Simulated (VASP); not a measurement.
# Co (P6_3/mmc) in VASP: single point with LDA

Aim: the single point of Co with LDA.

Program: VASP 6.6.1. These are calculated values, not measurements. Logs are shortened: lines on timing, memory, paths and dates and some standing lists are left out, and cuts for length are marked.

## (1) The cell of the first run

The structure is hexagonal, space group P6_3/mmc (No. 194). Conventional cell: a = 2.427 Å, b = 2.427 Å, c = 3.913 Å, α = 90.00°, β = 90.00°, γ = 120.00°. Co (site symmetry -6m2) has 12 Co at 2.41 to 2.43 Å within 3.2 Å.

## (2) Single point, LDA, collinear spin, ferromagnetic start

Input file INCAR:

```
SYSTEM = Co
ALGO = Normal
EDIFF = 1E-6
ENCUT = 690
GGA_COMPAT = .False.
ISIF = 2
ISMEAR = 0
ISPIN = 2
LASPH = .True.
LCHARG = .True.
LELF = .True.
LMAXMIX = 4
LORBIT = 11
LREAL = .False.
LVHAR = .True.
LWAVE = .False.
MAGMOM = 2.5 2.5
NBANDS = 28
NELM = 200
PREC = Accurate
SIGMA = 0.05
```

Input file KPOINTS:

```
k-points
0
Gamma
  10 10 6
  0 0 0
```

Input file POSCAR:

```
Co
1.0
    2.4274466462      0.0000000000      0.0000000000
   -1.2137233231      2.1022304620      0.0000000000
    0.0000000000      0.0000000000      3.9127109659
Co
2
Direct
    0.3333333333      0.6666666667      0.2500000000
    0.6666666667      0.3333333333      0.7500000000
```

Potentials or basis: VASP PAW LDA potentials, release 64 (Co_sv).

The run is started by

```bash
> cat potpaw_LDA.64/Co_sv/POTCAR > POTCAR
> mpirun -np 1 vasp_std > vasp.out
```

OUTCAR:

```text
SYSTEM = Co
   EDIFF = 1E-6
   ENCUT = 690
   ISIF = 2
   ISMEAR = 0
   ISPIN = 2
   LASPH = .True.
   LORBIT = 11
   LREAL = .False.
   NELM = 200
   PREC = Accurate

 ion  position               nearest neighbor table
   1  0.333  0.667  0.250-   2 2.41   2 2.41   2 2.41   2 2.41   2 2.41   2 2.41
   2  0.667  0.333  0.750-   1 2.41   1 2.41   1 2.41   1 2.41   1 2.41   1 2.41

  LATTYP: Found a hexagonal cell.
 ALAT       =     2.4274466462
 C/A-ratio  =     1.6118628074

  Lattice vectors:

 A1 = (   2.4274466462,   0.0000000000,   0.0000000000)
 A2 = (  -1.2137233231,   2.1022304620,   0.0000000000)
 A3 = (   0.0000000000,   0.0000000000,   3.9127109659)

Analysis of symmetry for initial positions (statically):
=====================================================================
 Subroutine PRICEL returns:
 Original cell was already a primitive cell.

 Routine SETGRP: Setting up the symmetry group for a
 hexagonal supercell.

 Subroutine GETGRP returns: Found 24 space group operations
 (whereof 12 operations were pure point group operations)
 out of a pool of 24 trial point group operations.

The static configuration has the point symmetry D_3d.
 The point group associated with its full space group is D_6h.

Analysis of symmetry for dynamics (positions and initial velocities):
=====================================================================
 Subroutine PRICEL returns:
 Original cell was already a primitive cell.

 Routine SETGRP: Setting up the symmetry group for a
 hexagonal supercell.

 Subroutine GETGRP returns: Found 24 space group operations
 (whereof 12 operations were pure point group operations)
 out of a pool of 24 trial point group operations.

The dynamic configuration has the point symmetry D_3d.
 The point group associated with its full space group is D_6h.

Analysis of structural, dynamic, and magnetic symmetry:
=====================================================================
 Subroutine PRICEL returns:
 Original cell was already a primitive cell.

 Routine SETGRP: Setting up the symmetry group for a
 hexagonal supercell.

 Subroutine GETGRP returns: Found 24 space group operations
 (whereof 12 operations were pure point group operations)
 out of a pool of 24 trial point group operations.

The overall configuration has the point symmetry D_3d.
 The point group associated with its full space group is D_6h.

 Subroutine INISYM returns: Found 24 space group operations
[... 118 lines left out ...]
  volume/ion in A,a.u.               =       9.98        67.37
  Fermi-wavevector in a.u.,A,eV,Ry     =   1.954933  3.694288 51.998242  3.821763
  Thomas-Fermi vector in A             =   2.981397
   LORBIT       =     11    0 simple, 1 ext, 2 COOP (PROOUT), +10 PAW based schemes
   GGA     = CA    functional components
   LHFCALC =     F    Hartree Fock is set to
   AEXX    =    0.0000 exact exchange contribution
   IVDW    =     0    specifies the selected vdW correction
   LEPSILON=     F    determine dielectric tensor
   LRPA    =     F    only Hartree local field effects (RPA)
 spin polarized calculation
 Gauss-broadening in eV      SIGMA  =   0.05
  energy-cutoff  :      690.00
  volume of cell :       19.97
 maximum number of plane-waves:       838
 NGX is ok and might be reduce to    24

 number of electron      33.9999981 magnetization       2.9212947

 Free energy of the ion-electron system (eV)
  ---------------------------------------------------
  ext. energy  EPLUGINS =         0.00000000
  ---------------------------------------------------
  free energy    TOTEN  =       -16.35331898 eV

  energy without entropy =      -16.35163471  energy(sigma->0) =      -16.35247685

 E-fermi :  12.8950     XC(G=0): -14.8582

 val. band max:       12.8755495601   @ k =   0.3000   0.1000   0.0000
 cond. band min:      12.9049461900   @ k =   0.2000   0.2000   0.0000
 fundamental gap:      0.0293966298
 Fermi energy:        12.8950036184

 spin component 1

 k-point     1 :       0.0000    0.0000    0.0000
  band No.  band energies     occupation
      1     -81.9855      1.00000
      2     -81.8978      1.00000
      3     -46.0011      1.00000
      4     -45.6158      1.00000
      5     -45.6158      1.00000
      6     -45.5494      1.00000
[... 733 lines left out ...]
     27      38.2240      0.00000
     28      38.8256      0.00000

 [... further k-points ...]

 spin component 2

 k-point     1 :       0.0000    0.0000    0.0000
  band No.  band energies     occupation
      1     -80.2727      1.00000
      2     -80.1798      1.00000
      3     -44.3561      1.00000
      4     -43.9551      1.00000
      5     -43.9551      1.00000
      6     -43.8850      1.00000
[... 733 lines left out ...]
     27      38.4946      0.00000
     28      39.2751      0.00000

 [... further k-points ...]

------------------------ aborting loop because EDIFF is reached ----------------------------------------

  FORCE on cell =-STRESS in cart. coord.  units (eV):
  Direction    XX          YY          ZZ          XY          YZ          ZX
  --------------------------------------------------------------------------------------
  -------------------------------------------------------------------------------------
  Total       -0.1727641     -0.1727641     -0.1444700     -0.0000000     -0.0000000      0.0000000
  in kB      -13.8629684    -13.8629684    -11.5925864     -0.0000000     -0.0000000      0.0000000
  external PRESSURE =     -13.1061744 kB  Pullay stress =       0.0000000 kB

 VOLUME and BASIS-vectors are now :
 -----------------------------------------------------------------------------
  energy-cutoff  :      690.00
  volume of cell :       19.97
      direct lattice vectors                 reciprocal lattice vectors
     2.427446646  0.000000000  0.000000000     0.411955501  0.237842620  0.000000000
    -1.213723323  2.102230462  0.000000000     0.000000000  0.475685239  0.000000000
     0.000000000  0.000000000  3.912710966     0.000000000  0.000000000  0.255577273

 POSITION                                       TOTAL-FORCE (eV/Angst)
 -----------------------------------------------------------------------------------
     -0.00000      1.40149      0.97818         0.000000     -0.000000      0.000000
      1.21372      0.70074      2.93453        -0.000000      0.000000      0.000000
 -----------------------------------------------------------------------------------
    total drift:                               -0.000000      0.000000     -0.000000

  FREE ENERGIE OF THE ION-ELECTRON SYSTEM (eV)
  ---------------------------------------------------
  free  energy   TOTEN  =       -16.3533189800 eV

  energy  without entropy=      -16.3516347144  energy(sigma->0) =      -16.35247685

 total charge

# of ion       s       p       d       tot
------------------------------------------
    1        2.264   6.139   6.736  15.140
    2        2.264   6.139   6.736  15.140
--------------------------------------------------
tot          4.529  12.279  13.471  30.279

 magnetization (x)

# of ion       s       p       d       tot
------------------------------------------
    1       -0.005  -0.010   1.505   1.490
    2       -0.005  -0.010   1.505   1.490
--------------------------------------------------
tot         -0.010  -0.020   3.009   2.979
```

It took 3.3 min on 1 thread of AMD EPYC 7R43 (Zen 3), shared host; peak memory 0.15 GiB.

What came out:

```yaml
Free_energy: -16.3533 eV
Pressure: -1.3 GPa
Net_moment: 2.92 μB per cell
Site_moments: Co +1.49 μB
Valence_electrons_inside_the_program's_atomic_spheres: Co 15.14
```

Levels at points of the mesh, in eV from the Fermi level:
Spin up:
```tsv
k point	band 14	band 15	band 16	band 17	band 18	band 19	band 20	band 21	band 22	band 23
(0.00, 0.00, 0.00)	-2.19	-2.19	-1.78	-1.78	-0.49	-0.49	-0.13	7.25	22.52	25.75
(0.50, 0.00, 0.00)	-2.47	-2.09	-0.35	-0.21	-0.17	1.66	3.83	10.38	11.10	13.61
(0.00, 0.00, 0.50)	-2.64	-2.64	-2.64	-0.85	-0.85	-0.85	-0.85	16.04	16.04	23.28
(0.50, 0.00, 0.50)	-1.63	-0.85	-0.85	-0.24	-0.24	1.75	1.75	8.11	8.11	19.29
```
Spin down:
| k point | band 12 | band 13 | band 14 | band 15 | band 16 | band 17 | band 18 | band 19 |
| --- | --- | --- | --- | --- | --- | --- | --- | --- |
| (0.00, 0.00, 0.00) | -1.21 | -1.21 | -0.80 | -0.80 | -0.34 | -0.34 | 0.03 | 1.06 |
| (0.50, 0.00, 0.00) | -1.97 | -1.40 | -1.23 | -0.78 | 1.20 | 1.37 | 1.39 | 2.79 |
| (0.00, 0.00, 0.50) | -1.79 | -1.29 | -1.29 | -1.29 | -1.29 | 0.68 | 0.68 | 0.68 |
| (0.50, 0.00, 0.50) | -2.75 | -0.20 | -0.20 | 0.27 | 0.27 | 1.32 | 1.32 | 2.44 |
